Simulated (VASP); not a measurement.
# SiC in VASP: single point with PBEsol+D3(BJ)

Aim: the single point of SiC with PBEsol+D3(BJ).

Everything below comes from runs of VASP 6.6.1. Logs are shortened: lines on timing, memory, paths and dates and some standing lists are left out, and cuts for length are marked.

### 1 The cell of the first run

The cell holds a slab with vacuum, 8 atoms: a = 6.019 Å, b = 6.019 Å, c = 21.540 Å, α = 90.00°, β = 90.00°, γ = 120.00°.

### 2 Single point, PBEsol+D3(BJ)

File INCAR:

```
PREC     = Accurate       # precision mode
ENCUT    = 520            # plane-wave cutoff, eV
EDIFF    = 1E-6           # SCF threshold, eV
ISMEAR   = 0              # smearing method
SIGMA    = 0.04           # smearing width, eV
LREAL    = False          # projectors in reciprocal space
LASPH    = True           # aspherical terms in the spheres
NELM     = 120            # most SCF steps
ALGO     = Normal         # electronic algorithm
ISIF     = 2              # what is computed and relaxed
LWAVE    = False          # write WAVECAR
LCHARG   = False          # write CHGCAR
LDIPOL   = True         
IDIPOL   = 3            
DIPOL    = 0.5 0.5 0.649
GGA      = PS             # functional
IVDW     = 12             # dispersion correction
NBANDS   = 26             # bands
GGA_COMPAT= False        
NELMDL   = -8
```

File KPOINTS:

```
regular mesh
0
Gamma
  6 6 1
```

File POSCAR:

```
SiC
1.0
    0.0000000291      6.0194083940      0.0000000000
   -5.2129605995     -3.0097041718      0.0000000000
    0.0000000000      0.0000000000     21.5400000000
Si C
4 4
Direct
    0.3333333333      0.5000000000      0.6475579130
    0.3336248752      1.0023118675      0.6503546171
    0.8359191852      0.5044057542      0.6474432361
    0.8315108861      1.0025064136      0.6476111834
    0.5029155243      0.3357158099      0.6513475330
    0.4976769833      0.8329683483      0.6516505780
    1.0002229989      0.3356041718      0.6477825872
    1.0002401737      0.8382351343      0.6515064515
```

Potentials or basis: VASP PAW PBE potentials, release 64 (Si, C).

Command:

```sh
cat potpaw_PBE.64/Si/POTCAR potpaw_PBE.64/C/POTCAR > POTCAR
mpirun -np 1 vasp_std > vasp.out
```

OUTCAR:

```text
PREC = Accurate
   ENCUT = 520
   EDIFF = 1E-6
   ISMEAR = 0
   LREAL = False
   LASPH = True
   NELM = 120
   ISIF = 2
   GGA = PS
   IVDW = 12
   NELMDL = -8
 IVDW          = 12

 ion  position               nearest neighbor table
   1  0.333  0.500  0.648-   7 1.74   6 1.74   5 1.74   2 3.00   3 3.01   4 3.01   4 3.01   3 3.01
                             2 3.02
   2  0.334  0.002  0.650-   8 1.74   5 1.74   6 1.74   4 3.00   3 3.00   1 3.00   1 3.02   3 3.02
                             4 3.02
   3  0.836  0.504  0.647-   7 1.74   5 1.74   8 1.74   2 3.00   1 3.01   4 3.01   4 3.01   1 3.01
                             2 3.02
   4  0.832  0.003  0.648-   7 1.74   8 1.74   6 1.74   2 3.00   1 3.01   3 3.01   3 3.01   1 3.01
                             2 3.02
   5  0.503  0.336  0.651-   3 1.74   2 1.74   1 1.74
   6  0.498  0.833  0.652-   1 1.74   2 1.74   4 1.74
   7  0.000  0.336  0.648-   4 1.74   3 1.74   1 1.74
   8  0.000  0.838  0.652-   4 1.74   2 1.74   3 1.74

  LATTYP: Found a hexagonal cell.
 ALAT       =     6.0194083940
 C/A-ratio  =     3.5784247537

  Lattice vectors:

 A1 = (   0.0000000291,   6.0194083940,   0.0000000000)
 A2 = (  -5.2129605995,  -3.0097041718,   0.0000000000)
 A3 = (   0.0000000000,   0.0000000000,  21.5400000000)

Analysis of symmetry for initial positions (statically):
=====================================================================
 Subroutine PRICEL returns:
 Original cell was already a primitive cell.

 Routine SETGRP: Setting up the symmetry group for a
 hexagonal supercell.

 Subroutine GETGRP returns: Found  1 space group operations
 (whereof  1 operations were pure point group operations)
 out of a pool of 24 trial point group operations.

The static configuration has the point symmetry C_1 .

Analysis of symmetry for dynamics (positions and initial velocities):
=====================================================================
 Subroutine PRICEL returns:
 Original cell was already a primitive cell.

 Routine SETGRP: Setting up the symmetry group for a
 hexagonal supercell.

 Subroutine GETGRP returns: Found  1 space group operations
 (whereof  1 operations were pure point group operations)
 out of a pool of 24 trial point group operations.

The dynamic configuration has the point symmetry C_1 .

 Subroutine INISYM returns: Found  1 space group operations
 (whereof  1 operations are pure point group operations),
 and found     1 'primitive' translations

----------------------------------------------------------------------------------------

                                     Primitive cell

  volume of cell :     675.9023

  direct lattice vectors                    reciprocal lattice vectors
     0.000000029  6.019408394  0.000000000    -0.095914785  0.166129283  0.000000000
    -5.212960599 -3.009704172  0.000000000    -0.191829572  0.000000001  0.000000000
     0.000000000  0.000000000 21.540000000     0.000000000  0.000000000  0.046425255

  length of vectors
     6.019408394  6.019408394 21.540000000     0.191829572  0.191829572  0.046425255

  position of ions in fractional coordinates (direct lattice)
     0.333333333  0.500000000  0.647557913
     0.333624875  0.002311867  0.650354617
     0.835919185  0.504405754  0.647443236
     0.831510886  0.002506414  0.647611183
     0.502915524  0.335715810  0.651347533
     0.497676983  0.832968348  0.651650578
     0.000222999  0.335604172  0.647782587
     0.000240174  0.838235134  0.651506451

  ion indices of the primitive-cell ions
   primitive index   ion index
                 1           1
                 2           2
                 3           3
                 4           4
                 5           5
                 6           6
                 7           7
                 8           8

----------------------------------------------------------------------------------------

 KPOINTS: regular mesh

Automatic generation of k-mesh.
 Grid dimensions read from file:
 generate k-points for:    6    6    1

 Generating k-lattice:

  Cartesian coordinates                     Fractional coordinates (reciprocal lattice)
    -0.015985798  0.027688214  0.000000000     0.166666667 -0.000000000  0.000000000
    -0.031971595  0.000000000  0.000000000     0.000000000  0.166666667  0.000000000
     0.000000000  0.000000000  0.046425255     0.000000000  0.000000000  1.000000000

  Length of vectors
     0.031971595  0.031971595  0.046425255

  Shift w.r.t. Gamma in fractional coordinates (k-lattice)
     0.000000000  0.000000000  0.000000000

 Subroutine IBZKPT returns following result:
 ===========================================

 Found     20 irreducible k-points:

 Following reciprocal coordinates:
            Coordinates               Weight
  0.000000  0.000000  0.000000      1.000000
  0.166667  0.000000  0.000000      2.000000
  0.000000  0.166667  0.000000      2.000000
 -0.166667  0.166667  0.000000      2.000000
  0.333333 -0.000000  0.000000      2.000000
  0.000000  0.333333  0.000000      2.000000
[... 12 lines left out ...]
  0.500000 -0.166667  0.000000      2.000000
  0.333333  0.333333  0.000000      2.000000
   k-points           NKPTS =     20   k-points in BZ     NKDIM =     20   number of bands    NBANDS=     26
   number of dos      NEDOS =    301   number of ions     NIONS =      8
   total plane-waves  NPLWV = 368640
   dimension x,y,z NGX =    48 NGY =   48 NGZ =  160
   dimension x,y,z NGXF=    96 NGYF=   96 NGZF=  320
   ions per type =               4   4
   NGX,Y,Z   is equivalent  to a cutoff of  13.26, 13.26, 12.35 a.u.
   NGXF,Y,Z  is equivalent  to a cutoff of  26.51, 26.51, 24.70 a.u.
 SYSTEM =  unknown system
   PREC   = accura    normal or accurate (medium, high low for compatibility)
   ISTART =      0    job   : 0-new  1-cont  2-samecut
   ICHARG =      2    charge: 1-file 2-atom 10-const
   ISPIN  =      1    spin polarized calculation?
   LNONCOLLINEAR =      F non collinear calculations
   LSORBIT =      F    spin-orbit coupling
   LASPH  =      T    aspherical Exc in radial PAW
   ENCUT  =  520.0 eV  38.22 Ry    6.18 a.u.  11.19 11.19 40.05*2*pi/ulx,y,z
   NELM   =    120;   NELMIN=  2; NELMDL= -8     # of ELM steps
   EDIFF  = 0.1E-05   stopping-criterion for ELM
   LREAL  =      F    real-space projection
   EDIFFG = 0.1E-04   stopping-criterion for IOM
   NSW    =      0    number of steps for IOM
   IBRION =     -1    ionic relax: 0-MD 1-quasi-New 2-CG
   NFREE  =      0    steps in history (QN), initial steepest desc. (CG)
   ISIF   =      2    stress and relaxation
   ISYM   =      2    0-nonsym 1-usesym 2-fastsym
   POTIM  = 0.5000    time-step for ionic-motion
   TEBEG  =    0.0;   TEEND  =   0.0 temperature during run
   PSTRESS=    0.0 pullay stress
   NELECT =      32.0000    total number of electrons
   NUPDOWN=      -1.0000    fix difference up-down
   EMIN   =  10.00;   EMAX   =-10.00  energy-range for DOS
   EFERMI =   0.00;   METHOD = LEGACY
   ISMEAR =     0;   SIGMA  =   0.04  broadening in eV -4-tet -1-fermi 0-gaus
   EFERMI_NEDOS =   21; number of points for ismear=-14 and -15
   IALGO  =     38    algorithm
   IMIX   =      4    mixing-type and parameters
     AMIX     =   0.40;   BMIX     =  1.00
     AMIX_MAG =   1.60;   BMIX_MAG =  1.00
  volume/ion in A,a.u.               =      84.49       570.15
  Fermi-wavevector in a.u.,A,eV,Ry     =   0.592239  1.119169  4.772200  0.350747
  Thomas-Fermi vector in A             =   1.640976
   LORBIT       =      0    0 simple, 1 ext, 2 COOP (PROOUT), +10 PAW based schemes
   GGA     = PS    functional components
   LHFCALC =     F    Hartree Fock is set to
   AEXX    =    0.0000 exact exchange contribution
   IVDW    =    12    specifies the selected vdW correction
   LEPSILON=     F    determine dielectric tensor
   LRPA    =     F    only Hartree local field effects (RPA)
 non-spin polarized calculation
 Gauss-broadening in eV      SIGMA  =   0.04
  energy-cutoff  :      520.00
  volume of cell :      675.90
 maximum number of plane-waves:     18243
 NGX is ok and might be reduce to    48
   NGX = 23   NGY = 23   NGZ = 81

 dipolmoment           0.000000      0.000000     -0.000001 electrons x Angstroem

 number of electron      31.9999998 magnetization

 dipolmoment           0.000000      0.000000      0.049008 electrons x Angstroem

 Free energy of the ion-electron system (eV)
  ---------------------------------------------------
  ext. energy  EPLUGINS =         0.00000000
  ---------------------------------------------------
  free energy    TOTEN  =       -58.42520679 eV

  energy without entropy =      -58.42520679  energy(sigma->0) =      -58.42520679

 E-fermi :  -3.2799     XC(G=0):  -2.0569

 val. band max:       -3.4919594634   @ k =   0.3333   0.3333   0.0000
 cond. band min:      -0.8570677971   @ k =   0.0000   0.0000   0.0000
 fundamental gap:      2.6348916662
 Fermi energy:        -3.2799203554

 k-point     1 :       0.0000    0.0000    0.0000
  band No.  band energies     occupation
      1     -17.4757      2.00000
      2     -14.2761      2.00000
      3     -14.2509      2.00000
      4     -14.2503      2.00000
      5     -11.5121      2.00000
      6     -11.5117      2.00000
[... 18 lines left out ...]
     25       1.6185      0.00000
     26       2.4326      0.00000

 k-point     2 :       0.1667    0.0000    0.0000
  band No.  band energies     occupation
      1     -17.3537      2.00000
      2     -14.7567      2.00000
      3     -14.3466      2.00000
      4     -14.3275      2.00000
      5     -11.2494      2.00000
      6     -11.2321      2.00000
[... 18 lines left out ...]
     25       1.7715      0.00000
[... 492 lines left out ...]
     25       2.8662      0.00000
     26       3.1245      0.00000

 k-point    20 :       0.3333    0.3333    0.0000
  band No.  band energies     occupation
      1     -16.0714      2.00000
      2     -16.0539      2.00000
      3     -16.0487      2.00000
      4     -13.6196      2.00000
      5     -10.6816      2.00000
      6      -9.3838      2.00000
[... 18 lines left out ...]
     25       3.2795      0.00000
     26       3.2916      0.00000

------------------------ aborting loop because EDIFF is reached ----------------------------------------

 vacuum level on the upper side and lower side of the slab       (xc-potential included)         0.019        -0.257

 Edisp (eV)   -0.68151

 E8    (eV) :    -0.4189

  FORCE on cell =-STRESS in cart. coord.  units (eV):
  Direction    XX          YY          ZZ          XY          YZ          ZX
  --------------------------------------------------------------------------------------
  -------------------------------------------------------------------------------------
  Total      12.45570    12.46297    -0.08964     0.00233     0.00113     0.00016
  in kB      29.52533    29.54256    -0.21250     0.00553     0.00268     0.00038
  external pressure =       19.62 kB  Pullay stress =        0.00 kB

 VOLUME and BASIS-vectors are now :
 -----------------------------------------------------------------------------
  energy-cutoff  :      520.00
  volume of cell :      675.90
      direct lattice vectors                 reciprocal lattice vectors
     0.000000029  6.019408394  0.000000000    -0.095914785  0.166129283  0.000000000
    -5.212960599 -3.009704172  0.000000000    -0.191829572  0.000000001  0.000000000
     0.000000000  0.000000000 21.540000000     0.000000000  0.000000000  0.046425255

 POSITION                                       TOTAL-FORCE (eV/Angst)
 -----------------------------------------------------------------------------------
     -2.60648      0.50162     13.94840        -0.025533      0.117469      0.323113
     -0.01205      2.00127     14.00864        -0.001240      0.001281      0.042984
     -2.62945      3.51363     13.94593        -0.087616     -0.081984      0.335086
     -0.01307      4.99766     13.94954         0.114823     -0.036732      0.320767
     -1.75007      2.01685     14.03003        -0.033236     -0.181924     -0.252306
     -4.34223      0.48873     14.03655        -0.142479      0.120189     -0.253175
     -1.74949     -1.00873     13.95324        -0.003032      0.001124     -0.262524
     -4.36969     -2.52139     14.03345         0.178313      0.060577     -0.253943
 -----------------------------------------------------------------------------------
    total drift:                               -0.000332     -0.000111     -0.000164

  FREE ENERGIE OF THE ION-ELECTRON SYSTEM (eV)
  ---------------------------------------------------
  free  energy   TOTEN  =       -59.1067122098 eV

  energy  without entropy=      -59.1067122098  energy(sigma->0) =      -59.10671221

 vacuum level on the upper side and lower side of the slab         1.618         1.336
```

Wall time 9.7 min (1 thread of AMD EPYC 7R13 (Zen 3), shared host); peak memory 0.88 GiB.

Results:

```yaml
Free_energy: -59.1067 eV
Largest_force: 0.356 eV/Å
Band_gap_on_the_k_mesh: 2.63 eV
Dispersion_energy_per_atom: -0.085 eV
```

Forces in eV/Å, atoms in the order of the input:
```
Si  -0.026  0.117  0.323
Si  -0.001  0.001  0.043
Si  -0.088 -0.082  0.335
Si   0.115 -0.037  0.321
C   -0.033 -0.182 -0.252
C   -0.142  0.120 -0.253
C   -0.003  0.001 -0.263
C    0.178  0.061 -0.254
```

Levels at points of the mesh, in eV from the valence-band top:
```tsv
k point	band 12	band 13	band 14	band 15	band 16	band 17	band 18	band 19	band 20	band 21
(0.00, 0.00, 0.00)	-1.18	-1.18	-0.75	-0.71	-0.71	2.63	2.64	2.64	3.21	4.29
(0.50, 0.00, 0.00)	-2.90	-2.09	-2.06	-0.97	-0.94	3.62	3.66	4.33	4.37	5.72
(0.00, 0.50, 0.00)	-2.90	-2.09	-2.06	-0.97	-0.94	3.62	3.66	4.33	4.37	5.72
(0.50, 0.50, 0.00)	-2.90	-2.09	-2.06	-0.97	-0.94	3.62	3.66	4.33	4.37	5.73
```

Caveat: the PAW data sets were made with another functional, which shifts forces and pressure a little.
